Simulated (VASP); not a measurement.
# AgI (P6_3mc) in VASP: further runs

Runs on AgI. Level: r2SCAN. Tasks: single point.

Program: VASP 6.6.1. These are calculated values, not measurements. Logs are shortened: lines on timing, memory, paths and dates and some standing lists are left out, and cuts for length are marked.

### 1 The cell of the first run

Symmetry: P6_3mc, No. 186, hexagonal system. Conventional cell: a = 4.673 Å, b = 4.673 Å, c = 7.576 Å, α = 90.00°, β = 90.00°, γ = 120.00°. Ag (site symmetry 3m) has 4 I at 2.84 to 2.86 Å within 3.7 Å. Within 3.7 Å of I (site symmetry 3m) lie 4 Ag at 2.84 to 2.86 Å.

### 2 Single point, r2SCAN (in-plane strain +0.005)

POSCAR

```
AgI
1.0
    4.6728181488      0.0000000000      0.0000000000
   -2.3364090744      4.0467792242      0.0000000000
    0.0000000000      0.0000000000      7.5755709816
Ag I
2 2
Direct
    0.6666666667      0.3333333333      0.6275119056
    0.3333333333      0.6666666667      0.1275119056
    0.6666666667      0.3333333333      0.0024880944
    0.3333333333      0.6666666667      0.5024880944
```

INCAR.step1

```
PREC = Accurate
ENCUT = 550
ISMEAR = 0
SIGMA = 0.01
LREAL = F
LASPH = T
NELM = 120
NBANDS = 26
GGA = PE
ALGO = Normal
EDIFF = 1E-5
LWAVE = T
LCHARG = F
GGA_COMPAT = F
```

INCAR.step2

```
PREC = Accurate
ENCUT = 550
EDIFF = 1E-6
ISMEAR = 0
SIGMA = 0.01
LREAL = F
LASPH = T
NELM = 120
ALGO = Normal
ISIF = 2
LWAVE = F
LCHARG = T
METAGGA = R2SCAN
LMIXTAU = T
LELF = T
LVHAR = T
NBANDS = 26
ISTART = 1
GGA_COMPAT = F
```

KPOINTS

```
Automatic mesh
0
Gamma
  6 6 4
```

Potentials or basis: VASP PAW PBE potentials, release 64 (Ag, I).

Command:

```bash
$ cat potpaw_PBE.64/Ag/POTCAR potpaw_PBE.64/I/POTCAR > POTCAR
$ cp INCAR.step1 INCAR
$ mpirun -np 1 vasp_std > vasp.out
$ cp INCAR.step2 INCAR
$ mpirun -np 1 vasp_std > vasp.out
```

OUTCAR:

```text
PREC = Accurate
   ENCUT = 550
   EDIFF = 1E-6
   ISMEAR = 0
   LREAL = F
   LASPH = T
   NELM = 120
   ISIF = 2
   METAGGA = R2SCAN
   ISTART = 1

 ion  position               nearest neighbor table
   1  0.667  0.333  0.628-   3 2.84   4 2.86   4 2.86   4 2.86
   2  0.333  0.667  0.128-   4 2.84   3 2.86   3 2.86   3 2.86
   3  0.667  0.333  0.002-   1 2.84   2 2.86   2 2.86   2 2.86
   4  0.333  0.667  0.502-   2 2.84   1 2.86   1 2.86   1 2.86

  LATTYP: Found a hexagonal cell.
 ALAT       =     4.6728181488
 C/A-ratio  =     1.6211996145

  Lattice vectors:

 A1 = (   4.6728181488,   0.0000000000,   0.0000000000)
 A2 = (  -2.3364090744,   4.0467792242,   0.0000000000)
 A3 = (   0.0000000000,   0.0000000000,   7.5755709816)

Analysis of symmetry for initial positions (statically):
=====================================================================
 Subroutine PRICEL returns:
 Original cell was already a primitive cell.

 Routine SETGRP: Setting up the symmetry group for a
 hexagonal supercell.

 Subroutine GETGRP returns: Found 12 space group operations
 (whereof  6 operations were pure point group operations)
 out of a pool of 24 trial point group operations.

The static configuration has the point symmetry C_3v.
 The point group associated with its full space group is C_6v.

Analysis of symmetry for dynamics (positions and initial velocities):
=====================================================================
 Subroutine PRICEL returns:
 Original cell was already a primitive cell.

 Routine SETGRP: Setting up the symmetry group for a
 hexagonal supercell.

 Subroutine GETGRP returns: Found 12 space group operations
 (whereof  6 operations were pure point group operations)
 out of a pool of 24 trial point group operations.

The dynamic configuration has the point symmetry C_3v.
 The point group associated with its full space group is C_6v.

 Subroutine INISYM returns: Found 12 space group operations
 (whereof  6 operations are pure point group operations),
 and found     1 'primitive' translations

----------------------------------------------------------------------------------------

                                     Primitive cell

  volume of cell :     143.2530

  direct lattice vectors                    reciprocal lattice vectors
     4.672818149  0.000000000  0.000000000     0.214003620  0.123555048  0.000000000
    -2.336409074  4.046779224  0.000000000     0.000000000  0.247110095  0.000000000
     0.000000000  0.000000000  7.575570982     0.000000000  0.000000000  0.132003251

  length of vectors
     4.672818149  4.672818149  7.575570982     0.247110095  0.247110095  0.132003251

  position of ions in fractional coordinates (direct lattice)
     0.666666667  0.333333333  0.627511906
     0.333333333  0.666666667  0.127511906
     0.666666667  0.333333333  0.002488094
     0.333333333  0.666666667  0.502488094

  ion indices of the primitive-cell ions
   primitive index   ion index
                 1           1
                 2           2
                 3           3
                 4           4

----------------------------------------------------------------------------------------

 KPOINTS: Automatic mesh

Automatic generation of k-mesh.
 Grid dimensions read from file:
 generate k-points for:    6    6    4

 Generating k-lattice:

  Cartesian coordinates                     Fractional coordinates (reciprocal lattice)
     0.035667270  0.020592508  0.000000000     0.166666667 -0.000000000  0.000000000
     0.000000000  0.041185016  0.000000000     0.000000000  0.166666667  0.000000000
     0.000000000  0.000000000  0.033000813     0.000000000  0.000000000  0.250000000

  Length of vectors
     0.041185016  0.041185016  0.033000813

  Shift w.r.t. Gamma in fractional coordinates (k-lattice)
     0.000000000  0.000000000  0.000000000

 Subroutine IBZKPT returns following result:
 ===========================================

 Found     21 irreducible k-points:

 Following reciprocal coordinates:
            Coordinates               Weight
  0.000000  0.000000  0.000000      1.000000
  0.166667 -0.000000  0.000000      6.000000
  0.333333 -0.000000  0.000000      6.000000
  0.500000 -0.000000  0.000000      3.000000
  0.166667  0.166667  0.000000      6.000000
  0.333333  0.166667  0.000000     12.000000
[... 13 lines left out ...]
  0.333333  0.166667  0.500000     12.000000
  0.333333  0.333333  0.500000      2.000000
   k-points           NKPTS =     21   k-points in BZ     NKDIM =     21   number of bands    NBANDS=     26
   number of dos      NEDOS =    301   number of ions     NIONS =      4
   total plane-waves  NPLWV =  77760
   dimension x,y,z NGX =    36 NGY =   36 NGZ =   60
   dimension x,y,z NGXF=    72 NGYF=   72 NGZF=  120
   ions per type =               2   2
   NGX,Y,Z   is equivalent  to a cutoff of  12.81, 12.81, 13.17 a.u.
   NGXF,Y,Z  is equivalent  to a cutoff of  25.62, 25.62, 26.33 a.u.
 SYSTEM =  unknown system
   PREC   = accura    normal or accurate (medium, high low for compatibility)
   ISTART =      1    job   : 0-new  1-cont  2-samecut
   ICHARG =      0    charge: 1-file 2-atom 10-const
   ISPIN  =      1    spin polarized calculation?
   LNONCOLLINEAR =      F non collinear calculations
   LSORBIT =      F    spin-orbit coupling
   LASPH  =      T    aspherical Exc in radial PAW
   ENCUT  =  550.0 eV  40.42 Ry    6.36 a.u.   8.94  8.94 14.49*2*pi/ulx,y,z
   NELM   =    120;   NELMIN=  2; NELMDL=  0     # of ELM steps
   EDIFF  = 0.1E-05   stopping-criterion for ELM
   LREAL  =      F    real-space projection
   EDIFFG = 0.1E-04   stopping-criterion for IOM
   NSW    =      0    number of steps for IOM
   IBRION =     -1    ionic relax: 0-MD 1-quasi-New 2-CG
   NFREE  =      0    steps in history (QN), initial steepest desc. (CG)
   ISIF   =      2    stress and relaxation
   ISYM   =      2    0-nonsym 1-usesym 2-fastsym
   POTIM  = 0.5000    time-step for ionic-motion
   TEBEG  =    0.0;   TEEND  =   0.0 temperature during run
   PSTRESS=    0.0 pullay stress
   NELECT =      36.0000    total number of electrons
   NUPDOWN=      -1.0000    fix difference up-down
   EMIN   =  10.00;   EMAX   =-10.00  energy-range for DOS
   EFERMI =   0.00;   METHOD = LEGACY
   ISMEAR =     0;   SIGMA  =   0.01  broadening in eV -4-tet -1-fermi 0-gaus
   EFERMI_NEDOS =   21; number of points for ismear=-14 and -15
   IALGO  =     38    algorithm
   IMIX   =      4    mixing-type and parameters
     AMIX     =   0.40;   BMIX     =  1.00
     AMIX_MAG =   1.60;   BMIX_MAG =  1.00
  volume/ion in A,a.u.               =      35.81       241.68
  Fermi-wavevector in a.u.,A,eV,Ry     =   1.033097  1.952270 14.521352  1.067289
  Thomas-Fermi vector in A             =   2.167327
   LORBIT       =      0    0 simple, 1 ext, 2 COOP (PROOUT), +10 PAW based schemes
   METAGGA = R2SCAN    functional components
   LHFCALC =     F    Hartree Fock is set to
   AEXX    =    0.0000 exact exchange contribution
   IVDW    =     0    specifies the selected vdW correction
   LEPSILON=     F    determine dielectric tensor
   LRPA    =     F    only Hartree local field effects (RPA)
 non-spin polarized calculation
 Gauss-broadening in eV      SIGMA  =   0.01
  energy-cutoff  :      550.00
  volume of cell :      143.25
 maximum number of plane-waves:      4221
 NGX is ok and might be reduce to    36

 number of electron      36.0000003 magnetization

 Free energy of the ion-electron system (eV)
  ---------------------------------------------------
  ext. energy  EPLUGINS =         0.00000000
  ---------------------------------------------------
  free energy    TOTEN  =       -93.05064506 eV

  energy without entropy =      -93.05064506  energy(sigma->0) =      -93.05064506

 E-fermi :   2.4178     XC(G=0):  -8.7207

 val. band max:        2.3739489922   @ k =   0.0000   0.0000   0.0000
 cond. band min:       4.2129946022   @ k =   0.0000   0.0000   0.0000
 fundamental gap:      1.8390456100
 Fermi energy:         2.4178153225

 k-point     1 :       0.0000    0.0000    0.0000
  band No.  band energies     occupation
      1     -10.5779      2.00000
      2     -10.3024      2.00000
      3      -1.6699      2.00000
      4      -1.6569      2.00000
      5      -1.6569      2.00000
      6      -1.5618      2.00000
[... 18 lines left out ...]
     25       9.5619      0.00000
     26      10.0242      0.00000

 k-point     2 :       0.1667   -0.0000    0.0000
  band No.  band energies     occupation
      1     -10.5207      2.00000
      2     -10.2757      2.00000
      3      -1.7016      2.00000
      4      -1.6285      2.00000
      5      -1.6138      2.00000
      6      -1.5222      2.00000
[... 18 lines left out ...]
     25       9.6354      0.00000
     26      10.0813      0.00000

 k-point     3 :       0.3333   -0.0000    0.0000
  band No.  band energies     occupation
      1     -10.3930      2.00000
      2     -10.2307      2.00000
      3      -1.7557      2.00000
      4      -1.6065      2.00000
      5      -1.5325      2.00000
      6      -1.4241      2.00000
[... 18 lines left out ...]
     25      10.1928      0.00000
     26      10.7177      0.00000

 k-point     4 :       0.5000   -0.0000    0.0000
  band No.  band energies     occupation
      1     -10.3132      2.00000
      2     -10.2217      2.00000
      3      -1.7456      2.00000
      4      -1.6095      2.00000
      5      -1.4958      2.00000
      6      -1.3166      2.00000
[... 18 lines left out ...]
     25      10.2893      0.00000
     26      12.0168      0.00000
[... 409 lines left out ...]
      1     -10.3340      2.00000
      2     -10.3340      2.00000
      3      -1.7752      2.00000
      4      -1.7752      2.00000
      5      -1.5092      2.00000
      6      -1.5092      2.00000
[... 18 lines left out ...]
     25       9.9300      0.00000
     26       9.9300      0.00000

 k-point    20 :       0.3333    0.1667    0.5000
  band No.  band energies     occupation
      1     -10.2662      2.00000
      2     -10.2662      2.00000
      3      -1.7557      2.00000
      4      -1.7557      2.00000
      5      -1.4367      2.00000
      6      -1.4367      2.00000
[... 18 lines left out ...]
     25      10.3207      0.00000
     26      10.3207      0.00000

 k-point    21 :       0.3333    0.3333    0.5000
  band No.  band energies     occupation
      1     -10.2435      2.00000
      2     -10.2435      2.00000
      3      -1.6481      2.00000
      4      -1.6481      2.00000
      5      -1.4878      2.00000
      6      -1.4878      2.00000
[... 18 lines left out ...]
     25      10.9600      0.00000
     26      10.9600      0.00000

------------------------ aborting loop because EDIFF is reached ----------------------------------------

  FORCE on cell =-STRESS in cart. coord.  units (eV):
  Direction    XX          YY          ZZ          XY          YZ          ZX
  --------------------------------------------------------------------------------------
  -------------------------------------------------------------------------------------
  Total       -0.3638554     -0.3638554     -0.0506539      0.0000000      0.0000000      0.0000000
  in kB       -4.0694498     -4.0694498     -0.5665261      0.0000000      0.0000000      0.0000000
  external PRESSURE =      -2.9018085 kB  Pullay stress =       0.0000000 kB

 VOLUME and BASIS-vectors are now :
 -----------------------------------------------------------------------------
  energy-cutoff  :      550.00
  volume of cell :      143.25
      direct lattice vectors                 reciprocal lattice vectors
     4.672818149  0.000000000  0.000000000     0.214003620  0.123555048  0.000000000
    -2.336409074  4.046779224  0.000000000     0.000000000  0.247110095  0.000000000
     0.000000000  0.000000000  7.575570982     0.000000000  0.000000000  0.132003251

 POSITION                                       TOTAL-FORCE (eV/Angst)
 -----------------------------------------------------------------------------------
      2.33641      1.34893      4.75376        -0.000000      0.000000     -0.033164
     -0.00000      2.69785      0.96598         0.000000     -0.000000     -0.033164
      2.33641      1.34893      0.01885         0.000000      0.000000      0.033164
     -0.00000      2.69785      3.80663        -0.000000     -0.000000      0.033164
 -----------------------------------------------------------------------------------
    total drift:                               -0.000000      0.000000     -0.001256

  FREE ENERGIE OF THE ION-ELECTRON SYSTEM (eV)
  ---------------------------------------------------
  free  energy   TOTEN  =       -93.0506450621 eV

  energy  without entropy=      -93.0506450621  energy(sigma->0) =      -93.05064506
```

It took 8.6 min on 1 thread of Oxide Virtual Turin-like, shared host; peak memory 0.3 GiB.

What came out:

| Quantity | Value |
| --- | --- |
| Free energy | -93.0506 eV |
| Pressure | -0.3 GPa |
| Largest force | 0.033 eV/Å |
| Band gap on the k mesh | 1.84 eV |

Forces in eV/Å, atoms in the order of the input:
```
Ag   0.000  0.000 -0.033
Ag   0.000  0.000 -0.033
I    0.000  0.000  0.033
I    0.000  0.000  0.033
```

Caveat: the cell differs from its parent crystal (in-plane strain +0.005); the PAW data sets were made with another functional, which shifts forces and pressure a little; spin-orbit coupling is left out, which moves the levels of the heavy elements.

(Continued in part 2 of 2.)
